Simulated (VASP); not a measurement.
# NiO (P-6m2) in VASP: a series of runs

Runs on NiO. Level: LDA+U. Tasks: single point.

Program: VASP 6.6.1. These are calculated values, not measurements. Logs are shortened: lines on timing, memory, paths and dates and some standing lists are left out, and cuts for length are marked.

### 1 The cell of the first run

It takes space group P-6m2 (No. 187, hexagonal). The conventional cell has a = 2.783 Å, b = 2.783 Å, c = 2.716 Å, α = 90.00°, β = 90.00°, γ = 120.00°. Within 2.8 Å of Ni (site symmetry -6m2) lie 6 O at 2.10 Å and 8 Ni at 2.72 to 2.78 Å. O (site symmetry -6m2) has 6 Ni at 2.10 Å and 8 O at 2.72 to 2.78 Å within 2.8 Å.

### 2 Single point, LDA+U, collinear spin, ferromagnetic start

Input file INCAR:

```
PREC = Accurate
ENCUT = 600
EDIFF = 1E-6
ISMEAR = 0
SIGMA = 0.05
LREAL = False
LASPH = True
NELM = 200
ALGO = Normal
ISIF = 2
LWAVE = False
LCHARG = False
ISPIN = 2
MAGMOM = 2 2 0 0
LORBIT = 11
LMAXMIX = 4
LDAU = True
LDAUTYPE = 2
LDAUL = 2 -1
LDAUU = 3 0
LDAUJ = 0 0
LDAUPRINT = 1
NBANDS = 28
GGA_COMPAT = False
```

Input file KPOINTS:

```
Automatic mesh
0
Gamma
  8 8 8
```

Input file POSCAR:

```
NiO
1.0
    2.7830607900      0.0000000000      0.0000000000
   -1.3915303900      2.4102013400      2.7161294400
    0.0000000000      0.0000000000      5.4322588800
Ni O
2 2
Direct
    0.0000000000      0.0000000000      0.0000000000
    0.0000000000      0.0000000000      0.5000000000
    0.6666666667      0.3333333333      0.0833333333
    0.6666666667      0.3333333333      0.5833333333
```

Potentials or basis: VASP PAW LDA potentials, release 64 (Ni, O).

Started as:

```bash
> cat potpaw_LDA.64/Ni/POTCAR potpaw_LDA.64/O/POTCAR > POTCAR
> mpirun -np 1 vasp_std > vasp.out
```

OUTCAR:

```text
PREC = Accurate
   ENCUT = 600
   EDIFF = 1E-6
   ISMEAR = 0
   LREAL = False
   LASPH = True
   NELM = 200
   ISIF = 2
   ISPIN = 2
   LORBIT = 11

 ion  position               nearest neighbor table
   1  0.000  0.000  0.000-   4 2.10   3 2.10   3 2.10   4 2.10   3 2.10   4 2.10   2 2.72   2 2.72
                             2 2.78   2 2.78   2 2.78   2 2.78
   2  0.000  0.000  0.500-   3 2.10   4 2.10   4 2.10   3 2.10   4 2.10   3 2.10   1 2.72   1 2.72
                             1 2.78   1 2.78   1 2.78   1 2.78
   3  0.667  0.333  0.083-   2 2.10   1 2.10   1 2.10   2 2.10   1 2.10   2 2.10
   4  0.667  0.333  0.583-   1 2.10   2 2.10   2 2.10   1 2.10   2 2.10   1 2.10

  LATTYP: Found a body centered orthorhombic cell.
 ALAT       =     2.7830607900
 B/A-ratio  =     1.7320508044
 C/A-ratio  =     1.9519009069

  Lattice vectors:

 A1 = (   1.3915304000,   2.4102013400,  -2.7161294400)
 A2 = (  -1.3915304000,  -2.4102013400,  -2.7161294400)
 A3 = (  -1.3915303900,   2.4102013400,   2.7161294400)

Analysis of symmetry for initial positions (statically):
=====================================================================
 Subroutine PRICEL returns following result:

  LATTYP: Found a hexagonal cell.
 ALAT       =     2.7830607887
 C/A-ratio  =     0.9759504539
[... 12 lines left out ...]
 Subroutine GETGRP returns: Found  4 space group operations
 (whereof  4 operations were pure point group operations)
 out of a pool of  8 trial point group operations.

The static configuration has the point symmetry C_2v.

Analysis of symmetry for dynamics (positions and initial velocities):
=====================================================================
 Subroutine PRICEL returns following result:

  LATTYP: Found a hexagonal cell.
 ALAT       =     2.7830607887
 C/A-ratio  =     0.9759504539
[... 12 lines left out ...]
 Subroutine GETGRP returns: Found  4 space group operations
 (whereof  4 operations were pure point group operations)
 out of a pool of  8 trial point group operations.

The dynamic configuration has the point symmetry C_2v.

Analysis of structural, dynamic, and magnetic symmetry:
=====================================================================
 Subroutine PRICEL returns following result:

  LATTYP: Found a hexagonal cell.
 ALAT       =     2.7830607887
 C/A-ratio  =     0.9759504539
[... 12 lines left out ...]
 Subroutine GETGRP returns: Found  4 space group operations
 (whereof  4 operations were pure point group operations)
 out of a pool of  8 trial point group operations.

The overall configuration has the point symmetry C_2v.

 Subroutine INISYM returns: Found  4 space group operations
 (whereof  4 operations are pure point group operations),
 and found     2 'primitive' translations

----------------------------------------------------------------------------------------

                                     Primitive cell

  volume of cell :      18.2191

  direct lattice vectors                    reciprocal lattice vectors
    -1.391530400 -2.410201340  0.000000000     0.000000000 -0.414903097  0.000000000
     2.783060790  0.000000000  0.000000000     0.359316621 -0.207451549  0.000000000
     0.000000000  0.000000000  2.716129440     0.000000000  0.000000000  0.368170966

  length of vectors
     2.783060789  2.783060790  2.716129440     0.414903097  0.414903097  0.368170966
[... 134 lines left out ...]
  0.0000  0.0000  0.0000  0.0000  0.9725

spin component  2

  0.9340  0.0000 -0.0000 -0.0000  0.0000
  0.0000  0.2651  0.0000  0.0000 -0.0000
 -0.0000  0.0000  0.9682 -0.0000  0.0000
 -0.0000  0.0000 -0.0000  0.2653 -0.0000
  0.0000 -0.0000  0.0000 -0.0000  0.9330

 occupancies and eigenvectors

  o =  0.2651  v =  0.0000  0.0000  0.0000  0.0000  0.0000 -0.0000  1.0000 -0.0000 -0.0000  0.0000      0.0000  0.0000  0.0000  0.0000  0.0000  0.0000  0.0000  0.0000  0.0000  0.0000
  o =  0.2653  v =  0.0000  0.0000  0.0000  0.0000  0.0000 -0.0000 -0.0000  0.0000 -1.0000  0.0000      0.0000  0.0000  0.0000  0.0000  0.0000  0.0000  0.0000  0.0000  0.0000  0.0000
  o =  0.9330  v =  0.0000  0.0000  0.0000  0.0000  0.0000  0.0000  0.0000  0.0006  0.0000 -1.0000      0.0000  0.0000  0.0000  0.0000  0.0000  0.0000  0.0000  0.0000  0.0000  0.0000
  o =  0.9340  v =  0.0000  0.0000  0.0000  0.0000  0.0000 -1.0000 -0.0000 -0.0000  0.0000 -0.0000      0.0000  0.0000  0.0000  0.0000  0.0000  0.0000  0.0000  0.0000  0.0000  0.0000
  o =  0.9682  v =  0.0000  0.0000  0.0000  0.0000  0.0000 -0.0000  0.0000  1.0000 -0.0000  0.0006      0.0000  0.0000  0.0000  0.0000  0.0000  0.0000  0.0000  0.0000  0.0000  0.0000
  o =  0.9725  v = -0.0000  0.0000 -0.0005 -0.0000  1.0000  0.0000  0.0000  0.0000  0.0000  0.0000      0.0000  0.0000  0.0000  0.0000  0.0000  0.0000  0.0000  0.0000  0.0000  0.0000
  o =  0.9725  v =  1.0000  0.0000  0.0000 -0.0000  0.0000  0.0000  0.0000  0.0000  0.0000  0.0000      0.0000  0.0000  0.0000  0.0000  0.0000  0.0000  0.0000  0.0000  0.0000  0.0000
  o =  0.9730  v =  0.0000  0.0000 -1.0000  0.0000 -0.0005  0.0000  0.0000  0.0000  0.0000  0.0000      0.0000  0.0000  0.0000  0.0000  0.0000  0.0000  0.0000  0.0000  0.0000  0.0000
  o =  1.0081  v =  0.0000 -1.0000 -0.0000  0.0002  0.0000  0.0000  0.0000  0.0000  0.0000  0.0000      0.0000  0.0000  0.0000  0.0000  0.0000  0.0000  0.0000  0.0000  0.0000  0.0000
  o =  1.0081  v = -0.0000 -0.0002 -0.0000 -1.0000 -0.0000  0.0000  0.0000  0.0000  0.0000  0.0000      0.0000  0.0000  0.0000  0.0000  0.0000  0.0000  0.0000  0.0000  0.0000  0.0000

atom =   2  type =  1  l = 2

 onsite density matrix

spin component  1

  0.9725 -0.0000 -0.0000  0.0000  0.0000
 -0.0000  1.0081  0.0000  0.0000  0.0000
 -0.0000  0.0000  0.9730  0.0000  0.0000
  0.0000  0.0000  0.0000  1.0081  0.0000
  0.0000  0.0000  0.0000  0.0000  0.9725

spin component  2

  0.9340  0.0000 -0.0000 -0.0000  0.0000
  0.0000  0.2651  0.0000  0.0000 -0.0000
 -0.0000  0.0000  0.9682 -0.0000  0.0000
 -0.0000  0.0000 -0.0000  0.2653 -0.0000
  0.0000 -0.0000  0.0000 -0.0000  0.9330

 occupancies and eigenvectors

  o =  0.2651  v =  0.0000  0.0000  0.0000  0.0000  0.0000 -0.0000  1.0000 -0.0000 -0.0000 -0.0000      0.0000  0.0000  0.0000  0.0000  0.0000  0.0000  0.0000  0.0000  0.0000  0.0000
  o =  0.2653  v =  0.0000  0.0000  0.0000  0.0000  0.0000 -0.0000 -0.0000 -0.0000 -1.0000 -0.0000      0.0000  0.0000  0.0000  0.0000  0.0000  0.0000  0.0000  0.0000  0.0000  0.0000
  o =  0.9330  v =  0.0000  0.0000  0.0000  0.0000  0.0000  0.0000  0.0000  0.0006  0.0000 -1.0000      0.0000  0.0000  0.0000  0.0000  0.0000  0.0000  0.0000  0.0000  0.0000  0.0000
  o =  0.9340  v =  0.0000  0.0000  0.0000  0.0000  0.0000 -1.0000 -0.0000 -0.0000  0.0000 -0.0000      0.0000  0.0000  0.0000  0.0000  0.0000  0.0000  0.0000  0.0000  0.0000  0.0000
  o =  0.9682  v =  0.0000  0.0000  0.0000  0.0000  0.0000 -0.0000  0.0000  1.0000 -0.0000  0.0006      0.0000  0.0000  0.0000  0.0000  0.0000  0.0000  0.0000  0.0000  0.0000  0.0000
  o =  0.9725  v = -0.0000 -0.0000 -0.0005 -0.0000  1.0000  0.0000  0.0000  0.0000  0.0000  0.0000      0.0000  0.0000  0.0000  0.0000  0.0000  0.0000  0.0000  0.0000  0.0000  0.0000
  o =  0.9725  v =  1.0000  0.0000  0.0000 -0.0000  0.0000  0.0000  0.0000  0.0000  0.0000  0.0000      0.0000  0.0000  0.0000  0.0000  0.0000  0.0000  0.0000  0.0000  0.0000  0.0000
  o =  0.9730  v =  0.0000 -0.0000 -1.0000  0.0000 -0.0005  0.0000  0.0000  0.0000  0.0000  0.0000      0.0000  0.0000  0.0000  0.0000  0.0000  0.0000  0.0000  0.0000  0.0000  0.0000
  o =  1.0081  v =  0.0000 -1.0000  0.0000  0.0002 -0.0000  0.0000  0.0000  0.0000  0.0000  0.0000      0.0000  0.0000  0.0000  0.0000  0.0000  0.0000  0.0000  0.0000  0.0000  0.0000
  o =  1.0081  v = -0.0000 -0.0002 -0.0000 -1.0000 -0.0000  0.0000  0.0000  0.0000  0.0000  0.0000      0.0000  0.0000  0.0000  0.0000  0.0000  0.0000  0.0000  0.0000  0.0000  0.0000

 number of electron      32.0000005 magnetization       4.0003945

 Free energy of the ion-electron system (eV)
  ---------------------------------------------------
  ext. energy  EPLUGINS =         0.00000000
  ---------------------------------------------------
  free energy    TOTEN  =       -23.05487213 eV

  energy without entropy =      -23.05416238  energy(sigma->0) =      -23.05451725

 E-fermi :   7.0485     XC(G=0): -13.1682

 val. band max:        7.0246020370   @ k =   0.5000   0.2500   0.0000
 cond. band min:       7.0498503445   @ k =   0.1250  -0.0000   0.1250
 fundamental gap:      0.0252483076
 Fermi energy:         7.0485410304

 spin component 1

 k-point     1 :       0.0000    0.0000    0.0000
  band No.  band energies     occupation
      1     -12.5530      1.00000
      2     -10.6634      1.00000
      3       0.2379      1.00000
      4       0.4827      1.00000
      5       0.9727      1.00000
      6       2.0614      1.00000
[... 1481 lines left out ...]
     27      24.8577      0.00000
     28      26.2592      0.00000

 [... further k-points ...]
[... 5 lines left out ...]
  --------------------------------------------------------------------------------------
  -------------------------------------------------------------------------------------
  Total       -2.3595189     -2.3630961     -4.3357721     -0.0000000      0.0000000      0.0000000
  in kB     -103.7474811   -103.9047693   -190.6428629     -0.0000002      0.0000000      0.0000000
  external PRESSURE =    -132.7650378 kB  Pullay stress =       0.0000000 kB

 VOLUME and BASIS-vectors are now :
 -----------------------------------------------------------------------------
  energy-cutoff  :      600.00
  volume of cell :       36.44
      direct lattice vectors                 reciprocal lattice vectors
     2.783060790  0.000000000  0.000000000     0.359316621  0.207451548  0.000000000
    -1.391530390  2.410201340  2.716129440     0.000000000  0.414903097  0.000000000
     0.000000000  0.000000000  5.432258880     0.000000000 -0.207451548  0.184085483

 POSITION                                       TOTAL-FORCE (eV/Angst)
 -----------------------------------------------------------------------------------
      0.00000      0.00000      0.00000         0.000000      0.003155     -0.000000
      0.00000      0.00000      2.71613         0.000000      0.003155     -0.000000
      1.39153      0.80340      1.35806        -0.000000     -0.003155      0.000000
      1.39153      0.80340      4.07419        -0.000000     -0.003155      0.000000
 -----------------------------------------------------------------------------------
    total drift:                               -0.000008     -0.000033     -0.000023

  FREE ENERGIE OF THE ION-ELECTRON SYSTEM (eV)
  ---------------------------------------------------
  free  energy   TOTEN  =       -23.0548721297 eV

  energy  without entropy=      -23.0541623770  energy(sigma->0) =      -23.05451725

 total charge

# of ion       s       p       d       tot
------------------------------------------
    1        0.343   0.431   8.273   9.046
    2        0.343   0.431   8.273   9.046
    3        1.546   3.386   0.000   4.932
    4        1.546   3.386   0.000   4.932
--------------------------------------------------
tot          3.777   7.633  16.546  27.956

 magnetization (x)

# of ion       s       p       d       tot
------------------------------------------
    1        0.003   0.008   1.569   1.580
    2        0.003   0.008   1.569   1.580
    3        0.022   0.351   0.000   0.373
    4        0.022   0.351   0.000   0.373
--------------------------------------------------
tot          0.049   0.718   3.138   3.905
```

It took 10 min on 1 thread of Oxide Virtual Turin-like, shared host; peak memory 0.26 GiB.

Results:

* Free energy: -23.0549 eV
* Pressure: -13.3 GPa
* Largest force: 0.003 eV/Å
* Band gap on the k mesh: zero (filled and empty bands overlap)
* Net moment: 4.00 μB per cell
* Site moments: Ni +1.58; O +0.37 μB
* Valence electrons inside the program's atomic spheres: Ni 9.05; O 4.93

Forces in eV/Å, atoms in the order of the input:
```
Ni   0.000  0.003  0.000
Ni   0.000  0.003  0.000
O    0.000 -0.003  0.000
O    0.000 -0.003  0.000
```

Stress tensor (GPa, compression positive):
```
-10.37   0.00   0.00
  0.00 -10.39   0.00
  0.00   0.00 -19.06
```

Eigenvalues of the final occupation matrices:
| site | spin | trace | eigenvalues |
| --- | --- | --- | --- |
| site 1 d | 1 | 4.93 | 0.97 0.97 0.97 1.01 1.01 |
| site 1 d | 2 | 3.37 | 0.27 0.27 0.93 0.93 0.97 |
| site 2 d | 1 | 4.93 | 0.97 0.97 0.97 1.01 1.01 |
| site 2 d | 2 | 3.37 | 0.27 0.27 0.93 0.93 0.97 |

Caveat: the stress differs along the axes, from -19 to -10 GPa. The state reached can hang on the start; a lower one may exist.

### 3 Single point, LDA+U, collinear spin, ferromagnetic start

Input file INCAR:

```
SYSTEM = NiO
PREC     = Accurate       ! precision mode
ENCUT    = 600            ! plane-wave cutoff, eV
EDIFF    = 1E-6           ! SCF threshold, eV
ISMEAR   = 0              ! smearing method
SIGMA    = 0.05           ! smearing width, eV
LREAL    = .False.        ! projectors in reciprocal space
LASPH    = .True.         ! aspherical terms in the spheres
NELM     = 200            ! most SCF steps
ALGO     = Normal         ! electronic algorithm
ISIF     = 2              ! what is computed and relaxed
LWAVE    = .False.        ! write WAVECAR
LCHARG   = .False.        ! write CHGCAR
ISPIN    = 2              ! spin polarisation
MAGMOM   = 1.7 1.7 0.44 0.44 ! initial moments
LORBIT   = 11             ! projections on sites
LMAXMIX  = 4              ! l up to which the mixer works
LDAU     = .True.         ! DFT+U
LDAUTYPE = 2            
LDAUL    = 2 -1           ! shell
LDAUU    = 3 0            ! U, eV
LDAUJ    = 0 0          
LDAUPRINT= 1            
NBANDS   = 28             ! bands
GGA_COMPAT= .False.
```

Input file KPOINTS:

```
regular mesh
0
Gamma
  8 8 8
  0 0 0
```

POSCAR is that of step 2.

Potentials or basis: VASP PAW LDA potentials, release 64 (Ni, O).

Started as:

```bash
> cat potpaw_LDA.64/Ni/POTCAR potpaw_LDA.64/O/POTCAR > POTCAR
> mpirun -np 1 vasp_std > vasp.out
```

OUTCAR:

```text
SYSTEM = NiO
   PREC = Accurate
   ENCUT = 600
   EDIFF = 1E-6
   ISMEAR = 0
   LREAL = .False.
   LASPH = .True.
   NELM = 200
   ISIF = 2
   ISPIN = 2
   LORBIT = 11

 ion  position               nearest neighbor table
   1  0.000  0.000  0.000-   4 2.10   3 2.10   3 2.10   4 2.10   3 2.10   4 2.10   2 2.72   2 2.72
                             2 2.78   2 2.78   2 2.78   2 2.78
   2  0.000  0.000  0.500-   3 2.10   4 2.10   4 2.10   3 2.10   4 2.10   3 2.10   1 2.72   1 2.72
                             1 2.78   1 2.78   1 2.78   1 2.78
   3  0.667  0.333  0.083-   2 2.10   1 2.10   1 2.10   2 2.10   1 2.10   2 2.10
   4  0.667  0.333  0.583-   1 2.10   2 2.10   2 2.10   1 2.10   2 2.10   1 2.10

  LATTYP: Found a body centered orthorhombic cell.
 ALAT       =     2.7830607900
 B/A-ratio  =     1.7320508044
 C/A-ratio  =     1.9519009069

  Lattice vectors:

 A1 = (   1.3915304000,   2.4102013400,  -2.7161294400)
 A2 = (  -1.3915304000,  -2.4102013400,  -2.7161294400)
 A3 = (  -1.3915303900,   2.4102013400,   2.7161294400)

Analysis of symmetry for initial positions (statically):
=====================================================================
[... 1798 lines left out ...]
  -------------------------------------------------------------------------------------
  Total       -2.4426874     -2.4471120     -4.4182350     -0.0000000      0.0000000      0.0000000
  in kB     -107.4043806   -107.5989291   -194.2687403     -0.0000002      0.0000000      0.0000000
  external PRESSURE =    -136.4240167 kB  Pullay stress =       0.0000000 kB

 VOLUME and BASIS-vectors are now :
 -----------------------------------------------------------------------------
  energy-cutoff  :      600.00
  volume of cell :       36.44
      direct lattice vectors                 reciprocal lattice vectors
     2.783060790  0.000000000  0.000000000     0.359316621  0.207451548  0.000000000
    -1.391530390  2.410201340  2.716129440     0.000000000  0.414903097  0.000000000
     0.000000000  0.000000000  5.432258880     0.000000000 -0.207451548  0.184085483

 POSITION                                       TOTAL-FORCE (eV/Angst)
 -----------------------------------------------------------------------------------
      0.00000      0.00000      0.00000         0.000000      0.003119     -0.000000
      0.00000      0.00000      2.71613         0.000000      0.003119     -0.000000
      1.39153      0.80340      1.35806        -0.000000     -0.003119      0.000000
      1.39153      0.80340      4.07419        -0.000000     -0.003119      0.000000
 -----------------------------------------------------------------------------------
    total drift:                               -0.000007     -0.000032     -0.000023

  FREE ENERGIE OF THE ION-ELECTRON SYSTEM (eV)
  ---------------------------------------------------
  free  energy   TOTEN  =       -23.0548724734 eV

  energy  without entropy=      -23.0541616785  energy(sigma->0) =      -23.05451708

 total charge

# of ion       s       p       d       tot
------------------------------------------
    1        0.343   0.431   8.272   9.046
    2        0.343   0.431   8.272   9.046
    3        1.546   3.386   0.000   4.932
    4        1.546   3.386   0.000   4.932
--------------------------------------------------
tot          3.777   7.634  16.545  27.956

 magnetization (x)

# of ion       s       p       d       tot
------------------------------------------
    1        0.003   0.008   1.569   1.580
    2        0.003   0.008   1.569   1.580
    3        0.022   0.351   0.000   0.372
    4        0.022   0.351   0.000   0.372
--------------------------------------------------
tot          0.049   0.717   3.138   3.905
```

stdout:

```text
POSCAR found type information on POSCAR NiO
 POSCAR found :  2 types and       4 ions
 scaLAPACK will be used
 LDA part: xc-table for (Slater(with rela. corr.)+CA(PZ))
 , standard interpolation
 POSCAR, INCAR and KPOINTS ok, starting setup
 FFT: planning ... GRIDC
 FFT: planning ... GRID_SOFT
 FFT: planning ... GRID
 WAVECAR not read
 entering main loop
```

Wall time 10 min (1 thread of Oxide Virtual Turin-like, shared host); peak memory 0.26 GiB.

Results:

```yaml
Free_energy: -23.0549 eV
Pressure: -13.6 GPa
Largest_force: 0.003 eV/Å
Band_gap_on_the_k_mesh: zero (filled and empty bands overlap)
Net_moment: 4.00 μB per cell
Site_moments: Ni +1.58; O +0.37 μB
Valence_electrons_inside_the_program's_atomic_spheres: Ni 9.05; O 4.93
```

Forces on the atoms (eV/Å):
```
Ni   0.000  0.003  0.000
Ni   0.000  0.003  0.000
O    0.000 -0.003  0.000
O    0.000 -0.003  0.000
```

Stress tensor (GPa, compression positive):
```
-10.74   0.00   0.00
  0.00 -10.76   0.00
  0.00   0.00 -19.43
```

Eigenvalues of the final occupation matrices:
```tsv
site	spin	trace	eigenvalues
site 1 d	1	4.93	0.97 0.97 0.97 1.01 1.01
site 1 d	2	3.37	0.27 0.27 0.93 0.93 0.97
site 2 d	1	4.93	0.97 0.97 0.97 1.01 1.01
site 2 d	2	3.37	0.27 0.27 0.93 0.93 0.97
```

Caveat: the stress differs along the axes, from -19 to -11 GPa.

(Continued in part 2 of 2.)

The gap in the log of VASP goes by the Fermi energy; the results here count the filled bands.